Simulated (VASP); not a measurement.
# YAl7N8 (Cm) in VASP: a series of runs

YAl7N8 is run at these levels: LDA; tasks: single point.

Everything below comes from runs of VASP 6.6.1. Logs are shortened: lines on timing, memory, paths and dates and some standing lists are left out, and cuts for length are marked.

## Step 1: The cell of the first run

It takes space group Cm (No. 8, monoclinic). Conventional cell: a = 10.088 Å, b = 6.335 Å, c = 7.446 Å, α = 90.00°, β = 132.15°, γ = 90.00°. Within 2.8 Å of Y (site symmetry m) lie 4 N at 2.12 to 2.17 Å. Within 2.4 Å of Al (site symmetry 1) lie 4 N at 1.84 to 1.93 Å. Al (site symmetry m) has 4 N at 1.86 to 1.98 Å within 2.5 Å. Al (site symmetry 1) has 4 N at 1.87 to 1.95 Å within 2.5 Å. Al (site symmetry m) has 4 N at 1.87 to 1.95 Å within 2.5 Å. Al (site symmetry m) has 4 N at 1.89 to 1.93 Å within 2.5 Å. Within 2.5 Å of N (site symmetry m) lie 3 Al at 1.89 Å and 1 Y at 2.17 Å. Within 2.6 Å of N (site symmetry m) lie 4 Al at 1.95 to 1.98 Å.

## Step 2: Single point, LDA

INCAR

```
SYSTEM = YAl7N8
ALGO = Normal
EDIFF = 1E-6
ENCUT = 600
GGA_COMPAT = .False.
ISIF = 2
ISMEAR = 0
LASPH = .True.
LCHARG = .False.
LREAL = .False.
LWAVE = .False.
NBANDS = 50
NELM = 120
PREC = Accurate
SIGMA = 0.1
```

KPOINTS

```
k-points
0
Gamma
  4 4 4
  0 0 0
```

POSCAR

```
YAl7N8
1.0
    3.1676315441     -0.0214894748      5.0440818151
    3.1676315441      0.0214894748     -5.0440818151
   -3.1676315441      5.5204195145     -0.0234119718
Y Al N
1 7 8
Direct
    0.1705928371      0.1727524856      0.3433453227
    0.1716619287      0.1746178320      0.8359124259
    0.6612699935      0.6658016300      0.3270716235
    0.6612945940      0.6642504972      0.8359124259
    0.0841570389      0.5800886118      0.1593832064
    0.5792945947      0.0752261675      0.1593832064
    0.0787029070      0.5945085307      0.6732114377
    0.5918073363      0.0770797356      0.6688870719
    0.3817659661      0.9538881701      0.3356541362
    0.8598037198      0.4711696531      0.3309733729
    0.3580510813      0.9825070749      0.8307643070
    0.8482572321      0.4727132257      0.8307643070
    0.2812454832      0.4078817240      0.1483953033
    0.2784154481      0.4255659319      0.7039813800
    0.7405135793      0.8671498201      0.1483953033
    0.7811662599      0.8867989097      0.6679651696
```

Potentials or basis: VASP PAW LDA potentials, release 64 (Y_sv, Al, N).

Command:

```sh
> cat potpaw_LDA.64/Y_sv/POTCAR potpaw_LDA.64/Al/POTCAR potpaw_LDA.64/N/POTCAR > POTCAR
> mpirun -np 1 vasp_std > vasp.out
```

OUTCAR:

```text
SYSTEM = YAl7N8
   EDIFF = 1E-6
   ENCUT = 600
   ISIF = 2
   ISMEAR = 0
   LASPH = .True.
   LREAL = .False.
   NELM = 120
   PREC = Accurate

 ion  position               nearest neighbor table
   1  0.171  0.173  0.343-  15 2.12  13 2.12  14 2.13   9 2.17   6 3.12   5 3.12   2 3.13   4 3.13
                             8 3.15   3 3.17   3 3.17   5 3.17   6 3.17   7 3.18   4 3.23   2 3.23
   2  0.172  0.175  0.836-  13 1.84  14 1.86  11 1.91  16 1.93   8 3.06   5 3.07   7 3.08   4 3.10
                             6 3.11   3 3.12   1 3.13   7 3.14   8 3.18   4 3.23   1 3.23   3 3.24
   3  0.661  0.666  0.327-  13 1.86  15 1.86  16 1.95  10 1.98   6 3.07   5 3.07   8 3.09   7 3.11
                             2 3.12   4 3.12   5 3.17   6 3.17   1 3.17   1 3.17   4 3.24   2 3.24
   4  0.661  0.664  0.836-  15 1.84  14 1.86  12 1.91  16 1.93   8 3.06   6 3.07   7 3.08   2 3.10
                             5 3.11   3 3.12   1 3.13   7 3.14   8 3.18   2 3.23   1 3.23   3 3.24
   5  0.084  0.580  0.159-  13 1.87   9 1.89  12 1.92  10 1.95   3 3.07   2 3.07   4 3.11   7 3.11
                             1 3.12   6 3.14   8 3.15   3 3.17   1 3.17   6 3.20   8 3.22   7 3.26
   6  0.579  0.075  0.159-  15 1.87   9 1.89  11 1.92  10 1.95   3 3.07   4 3.07   2 3.11   7 3.11
                             1 3.12   5 3.14   8 3.15   3 3.17   1 3.17   5 3.20   8 3.22   7 3.26
   7  0.079  0.595  0.673-  14 1.87  11 1.92  12 1.92  10 1.95   4 3.08   2 3.08   3 3.11   5 3.11
                             6 3.11   2 3.14   4 3.14   8 3.17   8 3.17   1 3.18   6 3.26   5 3.26
   8  0.592  0.077  0.669-   9 1.89  16 1.92  12 1.93  11 1.93   2 3.06   4 3.06   3 3.09   6 3.15
                             5 3.15   1 3.15   7 3.17   7 3.17   4 3.18   2 3.18   5 3.22   6 3.22
   9  0.382  0.954  0.336-   5 1.89   6 1.89   8 1.89   1 2.17
  10  0.860  0.471  0.331-   7 1.95   6 1.95   5 1.95   3 1.98
  11  0.358  0.983  0.831-   2 1.91   7 1.92   6 1.92   8 1.93
  12  0.848  0.473  0.831-   4 1.91   7 1.92   5 1.92   8 1.93
  13  0.281  0.408  0.148-   2 1.84   3 1.86   5 1.87   1 2.12
  14  0.278  0.426  0.704-   2 1.86   4 1.86   7 1.87   1 2.13
  15  0.741  0.867  0.148-   4 1.84   3 1.86   6 1.87   1 2.12
  16  0.781  0.887  0.668-   8 1.92   4 1.93   2 1.93   3 1.95

  LATTYP: Found a base centered monoclinic cell.
 ALAT       =    10.0882551821
 B/A-ratio  =     0.6279840244
 C/A-ratio  =     0.7381022580
 COS(beta)  =    -0.6711102871

  Lattice vectors:

 A1 = (   3.1676315441,   0.0214894748,  -5.0440818151)
 A2 = (  -3.1676315441,   0.0214894748,  -5.0440818151)
 A3 = (   0.0000000000,   5.4989300397,   5.0206698433)

Analysis of symmetry for initial positions (statically):
=====================================================================
 Subroutine PRICEL returns:
 Original cell was already a primitive cell.

 Routine SETGRP: Setting up the symmetry group for a
 base centered monoclinic supercell.

[... 158 lines left out ...]
   EMIN   =  10.00;   EMAX   =-10.00  energy-range for DOS
   EFERMI =   0.00;   METHOD = LEGACY
   ISMEAR =     0;   SIGMA  =   0.10  broadening in eV -4-tet -1-fermi 0-gaus
   EFERMI_NEDOS =   21; number of points for ismear=-14 and -15
   IALGO  =     38    algorithm
   IMIX   =      4    mixing-type and parameters
     AMIX     =   0.40;   BMIX     =  1.00
     AMIX_MAG =   1.60;   BMIX_MAG =  1.00
  volume/ion in A,a.u.               =      11.03        74.40
  Fermi-wavevector in a.u.,A,eV,Ry     =   1.214363  2.294814 20.064218  1.474678
  Thomas-Fermi vector in A             =   2.349786
   LORBIT       =      0    0 simple, 1 ext, 2 COOP (PROOUT), +10 PAW based schemes
   GGA     = CA    functional components
   LHFCALC =     F    Hartree Fock is set to
   AEXX    =    0.0000 exact exchange contribution
   IVDW    =     0    specifies the selected vdW correction
   LEPSILON=     F    determine dielectric tensor
   LRPA    =     F    only Hartree local field effects (RPA)
 non-spin polarized calculation
 Gauss-broadening in eV      SIGMA  =   0.10
  energy-cutoff  :      600.00
  volume of cell :      176.41
 maximum number of plane-waves:      5928
   NGX = 23   NGY = 23   NGZ = 25

 number of electron      72.0000000 magnetization

 Free energy of the ion-electron system (eV)
  ---------------------------------------------------
  ext. energy  EPLUGINS =         0.00000000
  ---------------------------------------------------
  free energy    TOTEN  =      -132.51580511 eV

  energy without entropy =     -132.51580511  energy(sigma->0) =     -132.51580511

 E-fermi :   6.1628     XC(G=0): -11.2365

 val. band max:        5.6815417125   @ k =  -0.0000   0.5000   0.0000
 cond. band min:       9.0367780568   @ k =   0.0000   0.0000   0.0000
 fundamental gap:      3.3552363442
 Fermi energy:         6.1627830829

 k-point     1 :       0.0000    0.0000    0.0000
  band No.  band energies     occupation
      1     -33.4730      2.00000
      2     -14.2279      2.00000
      3     -14.2102      2.00000
      4     -14.1340      2.00000
      5      -9.2822      2.00000
      6      -7.3825      2.00000
[... 1213 lines left out ...]
     47      13.3605      0.00000
     48      13.8171      0.00000
 [bands above 48 left out]

------------------------ aborting loop because EDIFF is reached ----------------------------------------

  FORCE on cell =-STRESS in cart. coord.  units (eV):
  Direction    XX          YY          ZZ          XY          YZ          ZX
  --------------------------------------------------------------------------------------
  -------------------------------------------------------------------------------------
  Total        0.2734591      0.3698876      0.3869869      0.0000000     -0.0284875     -0.0000000
  in kB        2.4836587      3.3594586      3.5147617      0.0000000     -0.2587347     -0.0000000
  external PRESSURE =       3.1192930 kB  Pullay stress =       0.0000000 kB

 VOLUME and BASIS-vectors are now :
 -----------------------------------------------------------------------------
  energy-cutoff  :      600.00
  volume of cell :      176.41
      direct lattice vectors                 reciprocal lattice vectors
     3.167631544 -0.021489475  5.044081815     0.157846641  0.090994862  0.099513737
     3.167631544  0.021489475 -5.044081815     0.157846641  0.090154064 -0.098741982
    -3.167631544  5.520419515 -0.023411972     0.000000000  0.181148926  0.000771755

 POSITION                                       TOTAL-FORCE (eV/Angst)
 -----------------------------------------------------------------------------------
      0.00000      1.89546     -0.01893         0.000000     -0.008131     -0.008396
     -1.55098      4.61465     -0.03448        -0.024732     -0.012469      0.010737
      3.16763      1.80567     -0.03052        -0.000000      0.029583      0.001664
      1.55098      4.61465     -0.03448         0.024732     -0.012469      0.010737
      1.59922      0.89052     -2.50525        -0.025478     -0.002695     -0.010590
      1.56841      0.86903      2.53883         0.025478     -0.002695     -0.010590
[... 8 lines left out ...]
      4.62242      0.82193     -0.64224         0.026617      0.017616      0.009419
      3.16763      3.68972     -0.54846        -0.000000      0.001273      0.007004
 -----------------------------------------------------------------------------------
    total drift:                               -0.000015      0.000073      0.000447

  FREE ENERGIE OF THE ION-ELECTRON SYSTEM (eV)
  ---------------------------------------------------
  free  energy   TOTEN  =      -132.5158051084 eV

  energy  without entropy=     -132.5158051084  energy(sigma->0) =     -132.51580511
```

OSZICAR:

```text
N       E                     dE             d eps       ncg     rms          rms(c)
DAV:   1     0.358505830640E+03    0.35851E+03   -0.37499E+04  2400   0.149E+03
DAV:   2    -0.122807371078E+03   -0.48131E+03   -0.46300E+03  3090   0.298E+02
DAV:   3    -0.154008918264E+03   -0.31202E+02   -0.31010E+02  3192   0.743E+01
DAV:   4    -0.154886410875E+03   -0.87749E+00   -0.87596E+00  3696   0.102E+01
DAV:   5    -0.154896579909E+03   -0.10169E-01   -0.10168E-01  3056   0.116E+00    0.532E+01
DAV:   6    -0.132630517592E+03    0.22266E+02   -0.91114E+01  2742   0.383E+01    0.401E+01
DAV:   7    -0.132730178755E+03   -0.99661E-01   -0.60734E+00  3304   0.874E+00    0.236E+01
DAV:   8    -0.132596340227E+03    0.13384E+00   -0.14057E+00  2712   0.548E+00    0.258E+00
DAV:   9    -0.132512321193E+03    0.84019E-01   -0.37834E-01  2784   0.283E+00    0.712E-01
DAV:  10    -0.132517407060E+03   -0.50859E-02   -0.73539E-02  2878   0.109E+00    0.436E-01
DAV:  11    -0.132515866684E+03    0.15404E-02   -0.52791E-03  2984   0.399E-01    0.256E-01
DAV:  12    -0.132515825505E+03    0.41179E-04   -0.24307E-03  2956   0.218E-01    0.818E-02
DAV:  13    -0.132515805683E+03    0.19822E-04   -0.23433E-04  3080   0.730E-02    0.427E-02
DAV:  14    -0.132515804897E+03    0.78621E-06   -0.38245E-05  2896   0.300E-02    0.109E-02
DAV:  15    -0.132515805108E+03   -0.21145E-06   -0.27419E-06  2320   0.824E-03
   1 F= -.13251581E+03 E0= -.13251581E+03  d E =-.160551E-12
```

stdout:

```text
POSCAR found type information on POSCAR Y AlN
 POSCAR found :  3 types and      16 ions
 scaLAPACK will be used
 LDA part: xc-table for (Slater(with rela. corr.)+CA(PZ))
 , standard interpolation
 POSCAR, INCAR and KPOINTS ok, starting setup
 FFT: planning ... GRIDC
 FFT: planning ... GRID_SOFT
 FFT: planning ... GRID
 WAVECAR not read
 entering main loop
```

Run time: 8.1 min. Hardware: 1 thread of Oxide Virtual Turin-like, shared host; peak memory 0.38 GiB.

What came out:

| Item | Value |
| --- | --- |
| Free energy | -132.5158 eV |
| Pressure | 0.3 GPa |
| Largest force | 0.033 eV/Å |
| Band gap on the k mesh | 3.36 eV (least direct gap 3.54 eV) |

Forces on the atoms (eV/Å):
```
Y    0.000 -0.008 -0.008
Al  -0.025 -0.012  0.011
Al   0.000  0.030  0.002
Al   0.025 -0.012  0.011
Al  -0.025 -0.003 -0.011
Al   0.025 -0.003 -0.011
Al   0.000 -0.021 -0.020
Al   0.000  0.011  0.010
N    0.000  0.007 -0.016
N    0.000  0.008 -0.002
N    0.006 -0.003 -0.002
N   -0.006 -0.003 -0.002
N   -0.027  0.018  0.009
N    0.000 -0.026  0.011
N    0.027  0.018  0.009
N    0.000  0.001  0.007
```

Stress tensor (GPa, compression positive):
```
 0.25  0.00  0.00
 0.00  0.34 -0.03
 0.00 -0.03  0.35
```

Levels at points of the mesh, in eV from the valence-band top:
```
           k point  band 32  band 33  band 34  band 35  band 36  band 37  band 38  band 39  band 40  band 41
(0.00, 0.00, 0.00)    -0.75    -0.72    -0.67    -0.44    -0.18     3.36     4.34     4.34     4.44     4.71
(0.50, 0.00, 0.00)    -1.11    -1.08    -0.70    -0.39    -0.06     4.60     4.88     5.09     5.42     5.51
(0.00, 0.50, 0.00)    -1.15    -1.10    -0.67    -0.33     0.00     4.63     4.74     4.99     5.20     5.64
(0.50, 0.50, 0.00)    -1.11    -1.04    -0.86    -0.46    -0.16     4.28     4.40     4.43     4.68     4.74
(0.00, 0.00, 0.50)    -0.91    -0.74    -0.37    -0.27    -0.22     4.80     4.95     4.98     5.33     5.63
(0.50, 0.50, 0.50)    -1.51    -1.44    -0.47    -0.22    -0.18     4.58     4.58     4.81     5.38     5.65
```

[end of part 1 of 2]
